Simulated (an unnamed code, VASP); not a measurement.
**One calculation of Mg7Fe, two programs**

The input INCAR:

```
PREC = Accurate
ENCUT = 520
EDIFF = 1E-6
ISMEAR = -1
SIGMA = 0.05
LREAL = False
LASPH = True
NELM = 150
ALGO = Fast
ISIF = 2
LWAVE = False
LCHARG = False
ISPIN = 2
MAGMOM = 3 0 0 0 0 0 0 0
LORBIT = 11
LMAXMIX = 4
GGA = PE
NBANDS = 25
```

The input KPOINTS:

```
Automatic mesh
0
Gamma
  5 5 6
```

File POSCAR:

```
Mg7Fe
1.0
    6.0890355915      0.0000000000      0.0000000000
   -3.0445177958      5.2732595068      0.0000000000
    0.0000000000      0.0000000000      4.8759464167
Fe Mg
1 7
Direct
    0.0000000000      0.0000000000      0.0000000000
    0.3333333333      0.6666666667      0.5000000000
    0.8431255000      0.6862510000      0.5000000000
    0.8431255000      0.1568745000      0.5000000000
    0.3137490000      0.1568745000      0.5000000000
    0.9992970000      0.4996485000      0.0000000000
    0.5003515000      0.4996485000      0.0000000000
    0.5003515000      0.0007030000      0.0000000000
```

The input input.yaml:

```yaml
crystal:
  lattice:
    - [6.0890355915, 0.0, 0.0]
    - [-3.0445177958, 5.2732595068, 0.0]
    - [0.0, 0.0, 4.8759464167]
  atoms:
    - { symbol: Fe, position: [0.0, 0.0, 0.0], spin: 3.0 }
    - { symbol: Mg, position: [0.3333333333, 0.6666666667, 0.5] }
    - { symbol: Mg, position: [0.8431255, 0.686251, 0.5] }
    - { symbol: Mg, position: [0.8431255, 0.1568745, 0.5] }
    - { symbol: Mg, position: [0.313749, 0.1568745, 0.5] }
    - { symbol: Mg, position: [0.999297, 0.4996485, 0.0] }
    - { symbol: Mg, position: [0.5003515, 0.4996485, 0.0] }
    - { symbol: Mg, position: [0.5003515, 0.000703, 0.0] }
hamiltonian:
  xc: pbe
  pseudopotentials: { kind: paw }
magnetization:
  spin_polarized: true
kpoints:
  mp_grid: { grid: [5, 5, 6] }
scf:
  occupations: { method: fermi_dirac, width: 0.05 }
output:
  forces: true
  stress: true
  eigenvalues: true
```

Alike in both runs: task single point; functional PBE; k mesh 5 × 5 × 6; occupations fermi-dirac, width 0.05 eV; collinear spin.

|  | VASP | unnamed code |
| --- | --- | --- |
| version | VASP 6.6.1 | unnamed code |
| potentials or method | VASP PAW PBE potentials, release 64 (Fe, Mg) | unnamed-code PAW |
| plane-wave cutoff (eV) | 520 | 420 |
| valence electrons in the cell | 22 | 86 |

```tsv
	VASP	unnamed code	unnamed code less VASP
gap on the k mesh at the Fermi level (eV)	none	none	-
pressure (GPa)	2.4	2.6	+0.13
traceless stress, the component that is largest in VASP (GPa)	-0.35	-0.33	+0.024
rms of the force components (eV/Å)	0.060	0.059	-0.0016
net moment per atom (μB)	0.30	0.30	+0.002
size of the moment on the site where the two differ most (μB)	2.57	2.63	+0.059
```

Site moments also hang on the region over which each program counts them. Atom by atom the forces differ by 0.002 eV/Å (rms over components). A gap of «none» marks a metal or a gap that the smearing closes. VASP's potentials hold 22 valence electrons a cell and the unnamed code's 86, so a difference there can come from the potentials and not from the codes.

Run times:

- unnamed code: 9.8 s of wall time on 4 threads of an Arm Neoverse V2, started by `dft run input.yaml --threads 4 --pin off --max-ram 10240MiB --backend cpu --events-out ev --progress --plain --runs-dir out`.

Each run was timed once on a shared host, so it is rough. A run may also have computed things that aren't shown. The unnamed code was a development build. These times show the scale of the cost.
